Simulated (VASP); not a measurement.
# SiO2 (P1) in VASP: notebook

SiO2 is run at these levels: PBE; tasks: single point.

All numbers are computed with VASP 6.6.1; they aren't measurements. Logs are shortened: lines on timing, memory, paths and dates and some standing lists are left out, and cuts for length are marked.

### Step 1. The cell of the first run

The typed cell holds 6 atoms: a = 5.123 Å, b = 5.123 Å, c = 5.123 Å, α = 121.24°, β = 121.24°, γ = 87.87°.

### Step 2. Single point, PBE (atoms displaced along a vibrational mode)

INCAR

```
PREC     = Accurate       # precision mode
ENCUT    = 600            # plane-wave cutoff, eV
EDIFF    = 1E-6           # SCF threshold, eV
ISMEAR   = 0              # smearing method
SIGMA    = 0.05           # smearing width, eV
LREAL    = F              # projectors in reciprocal space
LASPH    = T              # aspherical terms in the spheres
NELM     = 120            # most SCF steps
ALGO     = Normal         # electronic algorithm
ISIF     = 2              # what is computed and relaxed
LWAVE    = F              # write WAVECAR
LCHARG   = T              # write CHGCAR
GGA      = PE             # functional
LELF     = T              # ELF
LVHAR    = T            
NBANDS   = 25             # bands
GGA_COMPAT= F
```

KPOINTS

```
Automatic mesh
0
Gamma
  6 6 6
```

POSCAR

```
SiO2
1.0
   -2.5133692696      2.5133692696      3.6893906705
    2.5133692696     -2.5133692696      3.6893906705
    2.5133692696      2.5133692696     -3.6893906705
Si O
2 4
Direct
    0.0012796160     -0.0016814021     -0.0004017861
    0.7508627040      0.2519288006      0.5027915046
    0.9785451662      0.6249429845      0.8508129243
    0.3745062809      0.2297716561      0.3311121136
    0.7918474194      0.1222677581      0.1667904039
    0.8513404575      0.0225833124      0.6470895932
```

Potentials or basis: VASP PAW PBE potentials, release 64 (Si, O).

Command:

```bash
$ cat potpaw_PBE.64/Si/POTCAR potpaw_PBE.64/O/POTCAR > POTCAR
$ mpirun -np 1 vasp_std > vasp.out
```

OUTCAR:

```text
PREC = Accurate
   ENCUT = 600
   EDIFF = 1E-6
   ISMEAR = 0
   LREAL = F
   LASPH = T
   NELM = 120
   ISIF = 2
   GGA = PE

 ion  position               nearest neighbor table
   1  0.001  0.998  1.000-   5 1.62   6 1.63   4 1.63   3 1.63   2 3.10   2 3.12   2 3.12   2 3.13

   2  0.751  0.252  0.503-   5 1.62   6 1.63   4 1.63   3 1.63   1 3.10   1 3.12   1 3.12   1 3.13

   3  0.979  0.625  0.851-   1 1.63   2 1.63
   4  0.375  0.230  0.331-   2 1.63   1 1.63
   5  0.792  0.122  0.167-   1 1.62   2 1.62
   6  0.851  0.023  0.647-   2 1.63   1 1.63

  LATTYP: Found a body centered tetragonal cell.
 ALAT       =     5.0267385392
 C/A-ratio  =     1.4679063340

  Lattice vectors:

 A1 = (  -2.5133692696,   2.5133692696,   3.6893906705)
 A2 = (   2.5133692696,  -2.5133692696,   3.6893906705)
 A3 = (   2.5133692696,   2.5133692696,  -3.6893906705)

Analysis of symmetry for initial positions (statically):
=====================================================================
 Subroutine PRICEL returns:
 Original cell was already a primitive cell.

 Routine SETGRP: Setting up the symmetry group for a
 body centered tetragonal supercell.

 Subroutine GETGRP returns: Found  1 space group operations
 (whereof  1 operations were pure point group operations)
 out of a pool of 16 trial point group operations.

The static configuration has the point symmetry C_1 .

Analysis of symmetry for dynamics (positions and initial velocities):
=====================================================================
 Subroutine PRICEL returns:
 Original cell was already a primitive cell.

 Routine SETGRP: Setting up the symmetry group for a
 body centered tetragonal supercell.

 Subroutine GETGRP returns: Found  1 space group operations
 (whereof  1 operations were pure point group operations)
 out of a pool of 16 trial point group operations.

The dynamic configuration has the point symmetry C_1 .

 Subroutine INISYM returns: Found  1 space group operations
 (whereof  1 operations are pure point group operations),
 and found     1 'primitive' translations

----------------------------------------------------------------------------------------

                                     Primitive cell

  volume of cell :      93.2239

  direct lattice vectors                    reciprocal lattice vectors
    -2.513369270  2.513369270  3.689390670     0.000000000  0.198936148  0.135523734
     2.513369270 -2.513369270  3.689390670     0.198936148  0.000000000  0.135523734
     2.513369270  2.513369270 -3.689390670     0.198936148  0.198936148  0.000000000

  length of vectors
     5.123051209  5.123051209  5.123051209     0.240712013  0.240712013  0.281338198

  position of ions in fractional coordinates (direct lattice)
     0.001279616  0.998318598  0.999598214
     0.750862704  0.251928801  0.502791505
     0.978545166  0.624942985  0.850812924
     0.374506281  0.229771656  0.331112114
     0.791847419  0.122267758  0.166790404
     0.851340458  0.022583312  0.647089593

  ion indices of the primitive-cell ions
   primitive index   ion index
                 1           1
                 2           2
                 3           3
                 4           4
                 5           5
                 6           6

----------------------------------------------------------------------------------------

 KPOINTS: Automatic mesh

Automatic generation of k-mesh.
 Grid dimensions read from file:
 generate k-points for:    6    6    6

 Generating k-lattice:

  Cartesian coordinates                     Fractional coordinates (reciprocal lattice)
     0.000000000  0.033156025  0.022587289     0.166666667  0.000000000  0.000000000
     0.033156025  0.000000000  0.022587289     0.000000000  0.166666667  0.000000000
     0.033156025  0.033156025  0.000000000     0.000000000  0.000000000  0.166666667

  Length of vectors
     0.040118669  0.040118669  0.046889700

  Shift w.r.t. Gamma in fractional coordinates (k-lattice)
     0.000000000  0.000000000  0.000000000

 Subroutine IBZKPT returns following result:
 ===========================================

 Found    112 irreducible k-points:

 Following reciprocal coordinates:
            Coordinates               Weight
  0.000000  0.000000  0.000000      1.000000
  0.166667  0.000000  0.000000      2.000000
  0.000000  0.166667  0.000000      2.000000
  0.000000  0.166667 -0.166667      2.000000
  0.166667  0.000000 -0.166667      2.000000
  0.333333 -0.000000  0.000000      2.000000
[... 16 lines left out ...]
  0.500000  0.000000  0.166667      2.000000
 -0.333333 -0.166667  0.500000      2.000000
 [... further k-points ...]
   k-points           NKPTS =    112   k-points in BZ     NKDIM =    112   number of bands    NBANDS=     25
   number of dos      NEDOS =    301   number of ions     NIONS =      6
   total plane-waves  NPLWV =  74088
   dimension x,y,z NGX =    42 NGY =   42 NGZ =   42
   dimension x,y,z NGXF=    84 NGYF=   84 NGZF=   84
   ions per type =               2   4
   NGX,Y,Z   is equivalent  to a cutoff of  13.63, 13.63, 13.63 a.u.
   NGXF,Y,Z  is equivalent  to a cutoff of  27.26, 27.26, 27.26 a.u.
 SYSTEM =  unknown system
   PREC   = accura    normal or accurate (medium, high low for compatibility)
   ISTART =      0    job   : 0-new  1-cont  2-samecut
   ICHARG =      2    charge: 1-file 2-atom 10-const
   ISPIN  =      1    spin polarized calculation?
   LNONCOLLINEAR =      F non collinear calculations
   LSORBIT =      F    spin-orbit coupling
   LASPH  =      T    aspherical Exc in radial PAW
   ENCUT  =  600.0 eV  44.10 Ry    6.64 a.u.  10.23 10.23 10.23*2*pi/ulx,y,z
   NELM   =    120;   NELMIN=  2; NELMDL= -5     # of ELM steps
   EDIFF  = 0.1E-05   stopping-criterion for ELM
   LREAL  =      F    real-space projection
   EDIFFG = 0.1E-04   stopping-criterion for IOM
   NSW    =      0    number of steps for IOM
   IBRION =     -1    ionic relax: 0-MD 1-quasi-New 2-CG
   NFREE  =      0    steps in history (QN), initial steepest desc. (CG)
   ISIF   =      2    stress and relaxation
   ISYM   =      2    0-nonsym 1-usesym 2-fastsym
   POTIM  = 0.5000    time-step for ionic-motion
   TEBEG  =    0.0;   TEEND  =   0.0 temperature during run
   PSTRESS=    0.0 pullay stress
   NELECT =      32.0000    total number of electrons
   NUPDOWN=      -1.0000    fix difference up-down
   EMIN   =  10.00;   EMAX   =-10.00  energy-range for DOS
   EFERMI =   0.00;   METHOD = LEGACY
   ISMEAR =     0;   SIGMA  =   0.05  broadening in eV -4-tet -1-fermi 0-gaus
   EFERMI_NEDOS =   21; number of points for ismear=-14 and -15
   IALGO  =     38    algorithm
   IMIX   =      4    mixing-type and parameters
     AMIX     =   0.40;   BMIX     =  1.00
     AMIX_MAG =   1.60;   BMIX_MAG =  1.00
  volume/ion in A,a.u.               =      15.54       104.85
  Fermi-wavevector in a.u.,A,eV,Ry     =   1.146258  2.166114 17.876798  1.313908
  Thomas-Fermi vector in A             =   2.282943
   LORBIT       =      0    0 simple, 1 ext, 2 COOP (PROOUT), +10 PAW based schemes
   GGA     = PE    functional components
   LHFCALC =     F    Hartree Fock is set to
   AEXX    =    0.0000 exact exchange contribution
   IVDW    =     0    specifies the selected vdW correction
   LEPSILON=     F    determine dielectric tensor
   LRPA    =     F    only Hartree local field effects (RPA)
 non-spin polarized calculation
 Gauss-broadening in eV      SIGMA  =   0.05
  energy-cutoff  :      600.00
  volume of cell :       93.22
 maximum number of plane-waves:      3126
 NGX is ok and might be reduce to    42
   NGX = 21   NGY = 21   NGZ = 21

 number of electron      32.0000003 magnetization

 Free energy of the ion-electron system (eV)
  ---------------------------------------------------
  ext. energy  EPLUGINS =         0.00000000
  ---------------------------------------------------
  free energy    TOTEN  =       -47.49286356 eV

  energy without entropy =      -47.49286356  energy(sigma->0) =      -47.49286356

 E-fermi :  -0.3195     XC(G=0):  -8.0110

 val. band max:       -0.5759765049   @ k =   0.0000   0.5000   0.0000
 cond. band min:       5.0645098972   @ k =   0.0000   0.0000   0.0000
 fundamental gap:      5.6404864021
 Fermi energy:        -0.3195363117

 k-point     1 :       0.0000    0.0000    0.0000
  band No.  band energies     occupation
      1     -19.7272      2.00000
      2     -17.7537      2.00000
      3     -17.7209      2.00000
      4     -17.6692      2.00000
      5      -9.8507      2.00000
      6      -6.1216      2.00000
[... 17 lines left out ...]
     24      12.2871      0.00000
     25      12.8460      0.00000

 k-point     2 :       0.1667    0.0000    0.0000
  band No.  band energies     occupation
      1     -19.6485      2.00000
      2     -17.8474      2.00000
      3     -17.7563      2.00000
      4     -17.6834      2.00000
      5      -9.6418      2.00000
      6      -6.1819      2.00000
[... 17 lines left out ...]
     24      12.1909      0.00000
     25      12.5361      0.00000

 k-point     3 :       0.0000    0.1667    0.0000
  band No.  band energies     occupation
      1     -19.6483      2.00000
      2     -17.8826      2.00000
      3     -17.7253      2.00000
      4     -17.6773      2.00000
      5      -9.6521      2.00000
      6      -6.2061      2.00000
[... 552 lines left out ...]
 k-point    23 :       0.5000    0.0000    0.1667
  band No.  band energies     occupation
      1     -19.3089      2.00000
      2     -18.3344      2.00000
      3     -17.7673      2.00000
      4     -17.7118      2.00000
      5      -8.8219      2.00000
      6      -6.7628      2.00000
[... 17 lines left out ...]
     24      12.1737      0.00000
     25      12.6911      0.00000

 k-point    24 :      -0.3333   -0.1667    0.5000
  band No.  band energies     occupation
      1     -19.3002      2.00000
      2     -18.3432      2.00000
      3     -17.7527      2.00000
      4     -17.7323      2.00000
      5      -8.7586      2.00000
      6      -6.7989      2.00000
[... 17 lines left out ...]
     24      12.0444      0.00000
     25      12.7164      0.00000

 [... further k-points ...]

------------------------ aborting loop because EDIFF is reached ----------------------------------------

  FORCE on cell =-STRESS in cart. coord.  units (eV):
  Direction    XX          YY          ZZ          XY          YZ          ZX
  --------------------------------------------------------------------------------------
  -------------------------------------------------------------------------------------
  Total       -0.1844267     -0.5168205     -0.3415514      0.0075594     -0.1035076     -0.9062426
  in kB       -3.1696196     -8.8822509     -5.8700185      0.1299184     -1.7789173    -15.5749922
  external PRESSURE =      -5.9739630 kB  Pullay stress =       0.0000000 kB

 VOLUME and BASIS-vectors are now :
 -----------------------------------------------------------------------------
  energy-cutoff  :      600.00
  volume of cell :       93.22
      direct lattice vectors                 reciprocal lattice vectors
    -2.513369270  2.513369270  3.689390670     0.000000000  0.198936148  0.135523734
     2.513369270 -2.513369270  3.689390670     0.198936148  0.000000000  0.135523734
     2.513369270  2.513369270 -3.689390670     0.198936148  0.198936148  0.000000000

 POSITION                                       TOTAL-FORCE (eV/Angst)
 -----------------------------------------------------------------------------------
      5.01829      0.00643      0.00000         0.019339     -0.020465      0.079329
      0.00970      2.51771      1.84470        -0.021915     -0.014269     -0.069486
      1.24967      3.02714      2.77691         0.006718     -0.093353     -0.012707
      0.46844      1.19598      1.00782        -0.075084      0.066956     -0.099651
     -1.26370      2.10211      2.75717         0.008076     -0.007081      0.007715
     -0.45660      3.70935      0.83688         0.062868      0.068211      0.094801
 -----------------------------------------------------------------------------------
    total drift:                                0.000046     -0.000235     -0.000044

  FREE ENERGIE OF THE ION-ELECTRON SYSTEM (eV)
  ---------------------------------------------------
  free  energy   TOTEN  =       -47.4928635606 eV

  energy  without entropy=      -47.4928635606  energy(sigma->0) =      -47.49286356
```

It took 6.8 min on 1 thread of Oxide Virtual Turin-like, shared host; peak memory 0.37 GiB.

Results:

```
Free energy            : -47.4929 eV
Pressure               : -0.6 GPa
Largest force          : 0.142 eV/Å
Band gap on the k mesh : 5.64 eV (least direct gap 5.66 eV)
```

Forces in eV/Å, atoms in the order of the input:
```
Si   0.019 -0.020  0.079
Si  -0.022 -0.014 -0.069
O    0.007 -0.093 -0.013
O   -0.075  0.067 -0.100
O    0.008 -0.007  0.008
O    0.063  0.068  0.095
```

Stress tensor (GPa, compression positive):
```
-0.32  0.01 -1.56
 0.01 -0.89 -0.18
-1.56 -0.18 -0.59
```

Caveat: the cell differs from its parent crystal (atoms displaced along a vibrational mode). A k mesh can miss the band edges.

### Step 3. Single point, PBE (atoms displaced along a vibrational mode)

INCAR

```
SYSTEM = SiO2
PREC = Accurate
ENCUT = 600
EDIFF = 1E-6
ISMEAR = 0
SIGMA = 0.05
LREAL = .FALSE.
LASPH = .TRUE.
NELM = 120
ALGO = Normal
ISIF = 2
LWAVE = .FALSE.
LCHARG = .FALSE.
GGA = PE
NBANDS = 25
GGA_COMPAT = .FALSE.
```

KPOINTS

```
Automatic mesh
0
G
  6 6 6
  0 0 0
```

POSCAR

```
SiO2
1.0
   -2.5133692696      2.5133692696      3.6893906705
    2.5133692696     -2.5133692696      3.6893906705
    2.5133692696      2.5133692696     -3.6893906705
Si O
2 4
Direct
    0.0009140114     -0.0012010015     -0.0002869901
    0.7506162171      0.2513777147      0.5019939318
    0.9752497645      0.6249592747      0.8482981631
    0.3746473435      0.2261258287      0.3342261555
    0.7893163681      0.1230483986      0.1642756427
    0.8581003268      0.0255562916      0.6502036351
```

Potentials or basis: VASP PAW PBE potentials, release 64 (Si, O).

Command:

```bash
$ cat potpaw_PBE.64/Si/POTCAR potpaw_PBE.64/O/POTCAR > POTCAR
$ mpirun -np 1 vasp_std > vasp.out
```

It took 7.8 min on 1 thread of Oxide Virtual Turin-like, shared host; peak memory 0.37 GiB.

It converged, with:

```
Free energy            : -47.5003 eV
Pressure               : -0.4 GPa
Largest force          : 0.092 eV/Å
Band gap on the k mesh : 5.69 eV
```

Forces in eV/Å, atoms in the order of the input:
```
Si   0.013 -0.012  0.041
Si  -0.015 -0.009 -0.036
O    0.005 -0.061 -0.009
O   -0.044  0.045 -0.067
O    0.005 -0.009  0.006
O    0.035  0.046  0.065
```

Stress tensor (GPa, compression positive):
```
-0.22  0.01 -1.11
 0.01 -0.52 -0.13
-1.11 -0.13 -0.36
```

Levels at points of the mesh, in eV from the valence-band top:
| k point | band 14 | band 15 | band 16 | band 17 | band 18 | band 19 |
| --- | --- | --- | --- | --- | --- | --- |
| (0.00, 0.00, 0.00) | -0.71 | -0.03 | 0.00 | 5.69 | 8.70 | 10.14 |
| (0.50, 0.00, 0.00) | -0.82 | -0.54 | -0.14 | 7.89 | 8.80 | 9.52 |
| (0.00, 0.50, 0.00) | -0.83 | -0.53 | -0.01 | 7.96 | 8.82 | 9.47 |
| (0.00, 0.50, 0.50) | -0.81 | -0.54 | -0.17 | 7.88 | 8.80 | 9.53 |
| (0.50, 0.00, 0.50) | -0.80 | -0.55 | -0.31 | 7.80 | 8.78 | 9.62 |
| (0.50, 0.50, 0.00) | -0.99 | -0.43 | -0.32 | 8.77 | 8.95 | 9.97 |
| (0.00, 0.00, 0.50) | -1.00 | -0.42 | -0.33 | 8.79 | 8.93 | 9.98 |
| (0.50, 0.50, 0.50) | -1.45 | -0.37 | -0.36 | 8.68 | 8.70 | 10.10 |

Caveat: the cell differs from its parent crystal (atoms displaced along a vibrational mode). A k mesh can miss the band edges.
